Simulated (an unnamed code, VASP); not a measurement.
## ScAl3As4: VASP beside the unnamed code

Contents of INCAR:

```
SYSTEM = ScAl3As4
ALGO = Normal
EDIFF = 1E-7
EDIFFG = -0.08
ENCUT = 600
GGA = PE
GGA_COMPAT = .FALSE.
IBRION = 2
ISIF = 3
ISMEAR = 0
LASPH = .TRUE.
LCHARG = .FALSE.
LREAL = .FALSE.
LWAVE = .FALSE.
NELM = 120
NELMIN = 4
NSW = 36
PREC = Accurate
SIGMA = 0.2
```

File KPOINTS:

```
k-points
0
G
  3 3 3
  0 0 0
```

The input POSCAR:

```
ScAl3As4
1.0
    5.0679457200      0.0000000000      0.0000000000
    0.0000000000      5.0679457200      0.0000000000
    0.0000000000      0.0000000000      5.0679457200
Sc Al As
1 3 4
Direct
    0.0000000000      0.0000000000      0.0000000000
    0.5000000000      0.5000000000      0.0000000000
    0.5000000000      0.0000000000      0.5000000000
    0.0000000000      0.5000000000      0.5000000000
    0.7557144200      0.7557144200      0.2442855800
    0.7557144200      0.2442855800      0.7557144200
    0.2442855800      0.7557144200      0.7557144200
    0.2442855800      0.2442855800      0.2442855800
```

Input for the unnamed code:

```yaml
crystal:
  lattice:
    - [5.06794572, 0.0, 0.0]
    - [0.0, 5.06794572, 0.0]
    - [0.0, 0.0, 5.06794572]
  atoms:
    - { symbol: Sc, position: [0.0, 0.0, 0.0] }
    - { symbol: Al, position: [0.5, 0.5, 0.0] }
    - { symbol: Al, position: [0.5, 0.0, 0.5] }
    - { symbol: Al, position: [0.0, 0.5, 0.5] }
    - { symbol: As, position: [0.75571442, 0.75571442, 0.24428558] }
    - { symbol: As, position: [0.75571442, 0.24428558, 0.75571442] }
    - { symbol: As, position: [0.24428558, 0.75571442, 0.75571442] }
    - { symbol: As, position: [0.24428558, 0.24428558, 0.24428558] }
basis:
  ecutwfc: 420
kpoints:
  mp_grid: { grid: [3, 3, 3] }
hamiltonian:
  xc: pbe
scf:
  occupations: { method: gaussian, width: 0.2 }
  lower_state_search: "off"
output:
  forces: true
  stress: true
  eigenvalues: true
relax:
  adjacent_minimum: "off"
  f_tol: 0.08
  max_steps: 16
  cell: { stress_tol: 0.8 }
```

Change from the starting cell: species swapped into the AlGa3N4 type (P-43m, No. 215).

Alike in both runs: task relaxation of cell and atoms; functional PBE; k mesh 3 × 3 × 3; occupations gaussian, width 0.2 eV; no spin polarisation.

```csv
,VASP,unnamed code
version,VASP 6.6.1,unnamed code
potentials or method,"VASP PAW PBE potentials, release 64 (Sc_sv, Al, As_d), cutoff 600 eV","scalar-relativistic, plane waves, PAW"
valence electrons in the cell,80,80
```

```csv
,VASP,unnamed code,unnamed code less VASP
"gap on the k mesh at the Fermi level, each at its own relaxed structure (eV)",1.66,1.67,+0.006
relaxed volume (Å³/atom),25.03,24.77,-0.267
relaxed cell length with the largest relative difference (Å),5.851,5.830,-0.0209
```

Noted on VASP's run: the volume moved by over 15 %.

Time and hardware:

- unnamed code: 52 s of wall time on 1 thread of an Arm Neoverse N1, started by `dft run input.yaml --threads 1 --pin off --max-ram 2560MiB --backend cpu --events-out ev --progress --plain --runs-dir out`.

Each run was timed once on a shared host, so it is rough. The unnamed code's time covers its whole relaxation, of 8 steps. The unnamed code was a development build.
